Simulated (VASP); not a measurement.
# H3OF in VASP: notebook

Runs on H3OF. Level: PBE+D3(BJ). Tasks: single point.

All numbers are computed with VASP 6.6.1; they aren't measurements. Logs are shortened: lines on timing, memory, paths and dates and some standing lists are left out, and cuts for length are marked.

## 1. The cell of the first run

The cell holds an amorphous packing of atoms, 25 atoms: a = 7.465 Å, b = 7.465 Å, c = 7.465 Å, α = 90.00°, β = 90.00°, γ = 90.00°.

## 2. Single point, PBE+D3(BJ)

File INCAR:

```
PREC = Accurate
ENCUT = 520
EDIFF = 1E-6
ISMEAR = -1
SIGMA = 0.05
LREAL = Auto
LASPH = T
NELM = 60
ALGO = Normal
ISIF = 2
LWAVE = F
LCHARG = F
GGA = PE
IVDW = 12
NBANDS = 58
```

File KPOINTS:

```
Automatic mesh
0
Gamma
  1 1 1
```

File POSCAR:

```
H3OF
1.0
    7.4650220000      0.0000000000      0.0000000000
    0.0000000000      7.4650220000      0.0000000000
    0.0000000000      0.0000000000      7.4650220000
F H O
5 15 5
Direct
   -0.0723105706      0.3603472301      0.7957377755
    0.7755101057      1.0351208610      0.7677405371
    0.5410968648      0.5076877201      0.8082360641
    0.2535424544      0.7844852969      0.4698579589
    0.0222638326      0.7934738839      1.0519459956
   -0.1315334369      0.3414725369      0.9080482281
    0.7818999060      1.1117448817      0.8629713348
    0.5301658856      0.6356042889      0.7752421895
    0.1208569781      0.7175464453      0.4877547581
   -0.0347353296      0.7238290791      0.9702181722
    0.8364610312      0.7386716342      0.5690271241
    0.9249805292      0.5591410179      0.6024630604
    0.5702327468      0.4080630975      0.2807895275
    0.6106880864      0.2599858380      0.4072325574
    0.8172380470      0.1890684314      0.1969719580
    0.9600239624      0.0391425504      0.0683320156
    0.5820612451      0.9331117845      0.6505406146
    0.4341581311      0.8132193046      0.5873391934
    0.2642323090      0.6080357164      0.2095640174
    0.3795836101      0.5250084996      0.0604418848
    0.9582289242      0.6903395596      0.5680224385
    0.6780020206      0.3493224802      0.3228657598
    0.8802385311      0.1415401053      0.0739582549
    0.5474196861      0.8128844094      0.6584307454
    0.2880634511      0.4980025511      0.1482112176
```

Potentials or basis: VASP PAW PBE potentials, release 64 (F, H, O).

Command:

```console
> cat potpaw_PBE.64/F/POTCAR potpaw_PBE.64/H/POTCAR potpaw_PBE.64/O/POTCAR > POTCAR
> mpirun -np 1 vasp_gam > vasp.out
```

OUTCAR:

```text
PREC = Accurate
   ENCUT = 520
   EDIFF = 1E-6
   ISMEAR = -1
   LREAL = Auto
   LASPH = T
   NELM = 60
   ISIF = 2
   GGA = PE
   IVDW = 12
 IVDW          = 12

 ion  position               nearest neighbor table
   1  0.928  0.360  0.796-   6 0.96
   2  0.776  0.035  0.768-   7 0.91
   3  0.541  0.508  0.808-   8 0.99
   4  0.254  0.784  0.470-   9 1.12
   5  0.022  0.793  0.052-  10 0.91
   6  0.868  0.341  0.908-   1 0.96
   7  0.782  0.112  0.863-   2 0.91
   8  0.530  0.636  0.775-   3 0.99
   9  0.121  0.718  0.488-   4 1.12  21 1.37
  10  0.965  0.724  0.970-   5 0.91
  11  0.836  0.739  0.569-  21 0.98
  12  0.925  0.559  0.602-  21 1.04
  13  0.570  0.408  0.281-  22 0.97
  14  0.611  0.260  0.407-  22 1.05
  15  0.817  0.189  0.197-  23 1.09
  16  0.960  0.039  0.068-  23 0.97
  17  0.582  0.933  0.651-  24 0.94
  18  0.434  0.813  0.587-  24 1.00
  19  0.264  0.608  0.210-  25 0.96
  20  0.380  0.525  0.060-  25 0.97
  21  0.958  0.690  0.568-  11 0.98  12 1.04   9 1.37
  22  0.678  0.349  0.323-  13 0.97  14 1.05
  23  0.880  0.142  0.074-  16 0.97  15 1.09
  24  0.547  0.813  0.658-  17 0.94  18 1.00
  25  0.288  0.498  0.148-  19 0.96  20 0.97

  LATTYP: Found a simple cubic cell.
 ALAT       =     7.4650220000

  Lattice vectors:

 A1 = (   7.4650220000,   0.0000000000,   0.0000000000)
 A2 = (   0.0000000000,   7.4650220000,   0.0000000000)
 A3 = (   0.0000000000,   0.0000000000,   7.4650220000)

Analysis of symmetry for initial positions (statically):
=====================================================================
 Subroutine PRICEL returns:
 Original cell was already a primitive cell.

 Routine SETGRP: Setting up the symmetry group for a
 simple cubic supercell.

 Subroutine GETGRP returns: Found  1 space group operations
 (whereof  1 operations were pure point group operations)
 out of a pool of 48 trial point group operations.

The static configuration has the point symmetry C_1 .

Analysis of symmetry for dynamics (positions and initial velocities):
=====================================================================
 Subroutine PRICEL returns:
 Original cell was already a primitive cell.

 Routine SETGRP: Setting up the symmetry group for a
 simple cubic supercell.

 Subroutine GETGRP returns: Found  1 space group operations
[... 126 lines left out ...]
   LREAL  =      T    real-space projection
   EDIFFG = 0.1E-04   stopping-criterion for IOM
   NSW    =      0    number of steps for IOM
   IBRION =     -1    ionic relax: 0-MD 1-quasi-New 2-CG
   NFREE  =      0    steps in history (QN), initial steepest desc. (CG)
   ISIF   =      2    stress and relaxation
   ISYM   =      2    0-nonsym 1-usesym 2-fastsym
   POTIM  = 0.5000    time-step for ionic-motion
   TEBEG  =    0.0;   TEEND  =   0.0 temperature during run
   PSTRESS=    0.0 pullay stress
   NELECT =      80.0000    total number of electrons
   NUPDOWN=      -1.0000    fix difference up-down
   EMIN   =  10.00;   EMAX   =-10.00  energy-range for DOS
   EFERMI =   0.00;   METHOD = LEGACY
   ISMEAR =    -1;   SIGMA  =   0.05  broadening in eV -4-tet -1-fermi 0-gaus
   EFERMI_NEDOS =   21; number of points for ismear=-14 and -15
   IALGO  =     38    algorithm
   IMIX   =      4    mixing-type and parameters
     AMIX     =   0.40;   BMIX     =  1.00
     AMIX_MAG =   1.60;   BMIX_MAG =  1.00
  volume/ion in A,a.u.               =      16.64       112.29
  Fermi-wavevector in a.u.,A,eV,Ry     =   0.944946  1.785689 12.148959  0.892923
  Thomas-Fermi vector in A             =   2.072800
   LORBIT       =      0    0 simple, 1 ext, 2 COOP (PROOUT), +10 PAW based schemes
   GGA     = PE    functional components
   LHFCALC =     F    Hartree Fock is set to
   AEXX    =    0.0000 exact exchange contribution
   IVDW    =    12    specifies the selected vdW correction
   LEPSILON=     F    determine dielectric tensor
   LRPA    =     F    only Hartree local field effects (RPA)
 non-spin polarized calculation
  energy-cutoff  :      520.00
  volume of cell :      416.00
 maximum number of plane-waves:      5538
 NGX is ok and might be reduce to    54
   NGX = 27   NGY = 27   NGZ = 27

 number of electron      80.0000000 magnetization

 Free energy of the ion-electron system (eV)
  ---------------------------------------------------
  ext. energy  EPLUGINS =         0.00000000
  ---------------------------------------------------
  free energy    TOTEN  =      -112.68162941 eV

  energy without entropy =     -112.68162941  energy(sigma->0) =     -112.68162941

 E-fermi :  -3.7873     XC(G=0):  -5.2511

 val. band max:       -5.0681345495   @ k =   0.0000   0.0000   0.0000
 cond. band min:      -0.4655146139   @ k =   0.0000   0.0000   0.0000
 fundamental gap:      4.6026199356
 Fermi energy:        -3.7872506553

 k-point     1 :       0.0000    0.0000    0.0000
  band No.  band energies     occupation
      1     -28.7336      2.00000
      2     -27.9980      2.00000
      3     -27.6842      2.00000
      4     -26.9792      2.00000
      5     -26.3748      2.00000
      6     -24.3106      2.00000
[... 44 lines left out ...]
     51       4.5471      0.00000
     52       4.9618      0.00000
 [bands above 52 left out]

------------------------ aborting loop because EDIFF is reached ----------------------------------------

 Edisp (eV)   -0.49341

 E8    (eV) :    -0.0998

  FORCE on cell =-STRESS in cart. coord.  units (eV):
  Direction    XX          YY          ZZ          XY          YZ          ZX
  --------------------------------------------------------------------------------------
  -------------------------------------------------------------------------------------
  Total      -4.65914    -0.11156    -1.90185     0.56071     2.60927     4.34470
  in kB     -17.94417    -0.42968    -7.32476     2.15951    10.04933    16.73312
  external pressure =       -8.57 kB  Pullay stress =        0.00 kB

 VOLUME and BASIS-vectors are now :
 -----------------------------------------------------------------------------
  energy-cutoff  :      520.00
  volume of cell :      416.00
      direct lattice vectors                 reciprocal lattice vectors
     7.465022000  0.000000000  0.000000000     0.133958078  0.000000000  0.000000000
     0.000000000  7.465022000  0.000000000     0.000000000  0.133958078  0.000000000
     0.000000000  0.000000000  7.465022000     0.000000000  0.000000000  0.133958078

 POSITION                                       TOTAL-FORCE (eV/Angst)
 -----------------------------------------------------------------------------------
      6.92522      2.69000      5.94020        -0.157852      0.588938     -0.014367
      5.78920      0.26218      5.73120        -0.259660     -1.545004     -2.425984
      4.03930      3.78990      6.03350        -0.190257      0.632735      0.265057
      1.89270      5.85620      3.50750        -1.725603     -1.185384     -0.432073
      0.16620      5.92330      0.38778         1.004698      1.239822      1.479176
      6.48312      2.54910      6.77860         0.595479     -0.228660     -0.051691
[... 17 lines left out ...]
      4.08650      6.06820      4.91520        -1.358635     -1.953473     -0.756837
      2.15040      3.71760      1.10640         0.301035     -0.978293      0.052503
 -----------------------------------------------------------------------------------
    total drift:                               -0.002172     -0.008057     -0.000098

  FREE ENERGIE OF THE ION-ELECTRON SYSTEM (eV)
  ---------------------------------------------------
  free  energy   TOTEN  =      -113.1750403921 eV

  energy  without entropy=     -113.1750403920  energy(sigma->0) =     -113.17504039
```

OSZICAR:

```text
N       E                     dE             d eps       ncg     rms          rms(c)
DAV:   1     0.760024790599E+03    0.76002E+03   -0.41298E+04   116   0.122E+03
DAV:   2    -0.332498781431E+02   -0.79327E+03   -0.75465E+03   142   0.315E+02
DAV:   3    -0.121798466505E+03   -0.88549E+02   -0.87952E+02   134   0.113E+02
DAV:   4    -0.123294041194E+03   -0.14956E+01   -0.14917E+01   144   0.167E+01
DAV:   5    -0.123316410886E+03   -0.22370E-01   -0.22351E-01   144   0.195E+00    0.201E+01
DAV:   6    -0.112994597639E+03    0.10322E+02   -0.36209E+01   144   0.245E+01    0.782E+00
DAV:   7    -0.112804981956E+03    0.18962E+00   -0.12031E+00   136   0.441E+00    0.487E+00
DAV:   8    -0.112684544478E+03    0.12044E+00   -0.32725E-01   144   0.313E+00    0.687E-01
DAV:   9    -0.112677826560E+03    0.67179E-02   -0.35059E-02   136   0.975E-01    0.356E-01
DAV:  10    -0.112681766821E+03   -0.39403E-02   -0.19356E-02   136   0.678E-01    0.212E-01
DAV:  11    -0.112681749677E+03    0.17143E-04   -0.21936E-03   160   0.300E-01    0.950E-02
DAV:  12    -0.112681758376E+03   -0.86982E-05   -0.15688E-03   136   0.221E-01    0.446E-02
DAV:  13    -0.112681692640E+03    0.65736E-04   -0.18409E-04   144   0.909E-02    0.221E-02
DAV:  14    -0.112681647918E+03    0.44721E-04   -0.12707E-04   136   0.614E-02    0.252E-02
DAV:  15    -0.112681627765E+03    0.20154E-04   -0.47820E-05   136   0.431E-02    0.557E-03
DAV:  16    -0.112681629399E+03   -0.16342E-05   -0.14655E-05   136   0.185E-02    0.621E-03
DAV:  17    -0.112681629406E+03   -0.72059E-08   -0.12407E-06   104   0.800E-03
   1 F= -.11317504E+03 E0= -.11317504E+03  d E =-.199544E-10
```

stdout:

```text
POSCAR found type information on POSCAR F H O
 POSCAR found :  3 types and      25 ions
 scaLAPACK will be used
 LDA part: xc-table for (Slater+PW92), standard interpolation
 POSCAR, INCAR and KPOINTS ok, starting setup
 FFT: planning ... GRIDC
 FFT: planning ... GRID_SOFT
 FFT: planning ... GRID
 WAVECAR not read
 entering main loop
```

Run time: 37 s. Hardware: 1 thread of AMD EPYC 7R13 (Zen 3), shared host; peak memory 0.35 GiB.

What came out:

```yaml
Free_energy: -113.1750 eV
Pressure: -0.9 GPa
Largest_force: 3.530 eV/Å
Band_gap_on_the_k_mesh: 4.60 eV
Dispersion_energy_per_atom: -0.020 eV
```

Forces in eV/Å, atoms in the order of the input:
```
F   -0.158  0.589 -0.014
F   -0.260 -1.545 -2.426
F   -0.190  0.633  0.265
F   -1.726 -1.185 -0.432
F    1.005  1.240  1.479
H    0.595 -0.229 -0.052
H    0.391  1.206  2.399
H    0.375 -0.420 -0.154
H    1.335  1.608  0.400
H   -0.903 -1.223 -1.542
H    0.057  0.777 -0.407
H    1.061  1.805 -0.471
H   -0.441  0.625 -0.731
H    1.636  1.511 -1.232
H    1.584 -1.284 -2.561
H   -0.014 -0.215  0.879
H    1.082  1.959  0.727
H    0.042 -0.601  0.101
H   -0.112  0.841  0.418
H    0.101  0.087 -0.504
O   -1.059 -3.150  0.925
O   -1.187 -2.357  1.997
O   -2.158  2.261  1.642
O   -1.359 -1.953 -0.757
O    0.301 -0.978  0.053
```

Caveat: the k points lie up to 0.84 Å⁻¹ apart.

## 3. Single point, PBE+D3(BJ)

File INCAR:

```
ALGO = Normal
EDIFF = 1E-7
ENCUT = 520
GGA = PE
ISIF = 2
ISMEAR = -1
IVDW = 12
LASPH = True
LCHARG = False
LREAL = Auto
LWAVE = False
NBANDS = 58
NELM = 60
PREC = Accurate
SIGMA = 0.05
```

File KPOINTS:

```
k-points
0
Gamma
  1 1 1
```

File POSCAR:

```
H3OF
1.0
    7.4650220000      0.0000000000      0.0000000000
    0.0000000000      7.4650220000      0.0000000000
    0.0000000000      0.0000000000      7.4650220000
F H O
5 15 5
Direct
   -0.0772000404      0.4059331640      0.7392610497
    0.7612435703      1.0359781927      0.8104865599
    0.5320145071      0.5084110938      0.8144249273
    0.2182311050      0.7763808332      0.4286122666
    0.0074346733      0.8104195808      1.1043637916
   -0.0760881884      0.2862416213      0.7679950575
    0.8240833048      1.0957770788      0.9205063294
    0.5136622504      0.6241374774      0.7614980907
    0.0699127210      0.7229583516      0.4651962178
   -0.0855992119      0.8601180278      1.0437209696
    0.8202253121      0.7482228452      0.5577478539
    0.8732325236      0.5662809835      0.5889734819
    0.6588058280      0.3997175092      0.4125774847
    0.5308758635      0.3788200490      0.2502470857
    0.7842977556      0.2537701831      0.1245274294
    0.9902315090      0.1843531071      0.1308234591
    0.5978281109      0.9322812444      0.6488661386
    0.4650220723      0.8331388709      0.5573727713
    0.2180703553      0.6029854969      0.2448485751
    0.2322431200      0.5590204557      0.0380708858
    0.9205867042      0.6720676778      0.5257854565
    0.6300852161      0.3256520878      0.3098584304
    0.8773450366      0.1987536005      0.0602543435
    0.5808824140      0.8061195265      0.6099379211
    0.2536094334      0.5095631332      0.1521629809
```

Potentials or basis: VASP PAW PBE potentials, release 64 (F, H, O).

Command:

```console
> cat potpaw_PBE.64/F/POTCAR potpaw_PBE.64/H/POTCAR potpaw_PBE.64/O/POTCAR > POTCAR
> mpirun -np 1 vasp_gam > vasp.out
```

OUTCAR:

```text
EDIFF = 1E-7
   ENCUT = 520
   GGA = PE
   ISIF = 2
   ISMEAR = -1
   IVDW = 12
   LASPH = True
   LREAL = Auto
   NELM = 60
   PREC = Accurate
 IVDW          = 12

 ion  position               nearest neighbor table
   1  0.923  0.406  0.739-   6 0.92
   2  0.761  0.036  0.810-   7 1.05
   3  0.532  0.508  0.814-   8 0.96
   4  0.218  0.776  0.429-   9 1.21
   5  0.007  0.810  0.104-  10 0.91
[... 298 lines left out ...]
  -------------------------------------------------------------------------------------
  Total      -2.54239     1.58493     0.51984    -2.98648    -1.52148     1.55741
  in kB      -9.79174     6.10417     2.00210   -11.50211    -5.85980     5.99817
  external pressure =       -0.56 kB  Pullay stress =        0.00 kB

 VOLUME and BASIS-vectors are now :
 -----------------------------------------------------------------------------
  energy-cutoff  :      520.00
  volume of cell :      416.00
      direct lattice vectors                 reciprocal lattice vectors
     7.465022000  0.000000000  0.000000000     0.133958078  0.000000000  0.000000000
     0.000000000  7.465022000  0.000000000     0.000000000  0.133958078  0.000000000
     0.000000000  0.000000000  7.465022000     0.000000000  0.000000000  0.133958078

 POSITION                                       TOTAL-FORCE (eV/Angst)
 -----------------------------------------------------------------------------------
      6.88872      3.03030      5.51860         0.178508      1.261645     -0.308215
      5.68270      0.26858      6.05030         0.709782      0.192510      0.343119
      3.97150      3.79530      6.07970        -0.207536      0.166070     -0.077676
      1.62910      5.79570      3.19960        -1.930081     -0.898573      0.367308
      0.05550      6.04980      0.77908         1.485394     -0.676401      0.912734
      6.89702      2.13680      5.73310        -0.240277     -1.434584      0.366186
[... 17 lines left out ...]
      4.33630      6.01770      4.55320        -0.448283      1.401927      0.390040
      1.89320      3.80390      1.13590         0.097932     -0.227571      2.652392
 -----------------------------------------------------------------------------------
    total drift:                                0.009722     -0.008082     -0.006493

  FREE ENERGIE OF THE ION-ELECTRON SYSTEM (eV)
  ---------------------------------------------------
  free  energy   TOTEN  =      -113.5472047387 eV

  energy  without entropy=     -113.5472047386  energy(sigma->0) =     -113.54720474
```

OSZICAR:

```text
N       E                     dE             d eps       ncg     rms          rms(c)
DAV:   1     0.758275840829E+03    0.75828E+03   -0.41572E+04   116   0.122E+03
DAV:   2    -0.382204671844E+02   -0.79650E+03   -0.75793E+03   158   0.314E+02
DAV:   3    -0.122581002797E+03   -0.84361E+02   -0.83826E+02   144   0.112E+02
DAV:   4    -0.123861537199E+03   -0.12805E+01   -0.12779E+01   144   0.158E+01
DAV:   5    -0.123878904045E+03   -0.17367E-01   -0.17351E-01   144   0.173E+00    0.203E+01
DAV:   6    -0.113383071559E+03    0.10496E+02   -0.36194E+01   136   0.246E+01    0.779E+00
DAV:   7    -0.113180407855E+03    0.20266E+00   -0.12024E+00   136   0.433E+00    0.487E+00
DAV:   8    -0.113051553933E+03    0.12885E+00   -0.31053E-01   144   0.307E+00    0.646E-01
DAV:   9    -0.113045401620E+03    0.61523E-02   -0.38893E-02   144   0.992E-01    0.369E-01
DAV:  10    -0.113047610482E+03   -0.22089E-02   -0.13666E-02   136   0.554E-01    0.189E-01
DAV:  11    -0.113047841898E+03   -0.23142E-03   -0.18021E-03   144   0.268E-01    0.106E-01
DAV:  12    -0.113047783880E+03    0.58018E-04   -0.15508E-03   136   0.220E-01    0.425E-02
DAV:  13    -0.113047779974E+03    0.39054E-05   -0.22522E-04   144   0.882E-02    0.198E-02
DAV:  14    -0.113047750763E+03    0.29211E-04   -0.55278E-05   128   0.426E-02    0.110E-02
DAV:  15    -0.113047749404E+03    0.13591E-05   -0.23503E-05   144   0.248E-02    0.634E-03
DAV:  16    -0.113047749126E+03    0.27784E-06   -0.31657E-06   128   0.857E-03    0.493E-03
DAV:  17    -0.113047748660E+03    0.46606E-06   -0.14760E-06   144   0.680E-03    0.127E-03
DAV:  18    -0.113047748644E+03    0.16175E-07   -0.50023E-07   128   0.334E-03
   1 F= -.11354720E+03 E0= -.11354720E+03  d E =-.935725E-10
```

Wall time 50 s (1 thread of AMD EPYC 7R13 (Zen 3), shared host); peak memory 0.36 GiB.

Results:

| Item | Value |
| --- | --- |
| Free energy | -113.5472 eV |
| Pressure | -0.1 GPa |
| Largest force | 3.612 eV/Å |
| Band gap on the k mesh | 4.26 eV |
| Dispersion energy per atom | -0.020 eV |

Forces in eV/Å, atoms in the order of the input:
```
F    0.179  1.262 -0.308
F    0.710  0.193  0.343
F   -0.208  0.166 -0.078
F   -1.930 -0.899  0.367
F    1.485 -0.676  0.913
H   -0.240 -1.435  0.366
H   -0.657 -0.003 -0.161
H    0.390 -0.009 -0.068
H    1.807  0.653  0.173
H   -1.657  0.688 -1.078
H   -0.336  1.380 -0.519
H    1.434 -0.564 -0.179
H   -0.130  0.109 -0.079
H   -1.326  0.812 -0.515
H   -1.674  1.209  1.940
H   -1.194  0.321 -0.482
H    0.936 -0.660  0.624
H   -0.900 -1.042 -1.006
H    0.549 -0.710 -1.125
H   -0.290  0.770 -1.301
O   -0.861 -0.375  0.064
O    1.196 -0.867  0.250
O    3.067 -1.496 -1.183
O   -0.448  1.402  0.390
O    0.098 -0.228  2.652
```

Levels at points of the mesh, in eV from the valence-band top:
```tsv
k point	band 37	band 38	band 39	band 40	band 41	band 42	band 43	band 44
(0.00, 0.00, 0.00)	-1.25	-1.16	-1.08	0.00	4.26	6.62	6.85	7.08
```

Caveat: the k points lie up to 0.84 Å⁻¹ apart.

(Part 1 of 2 ends here.)
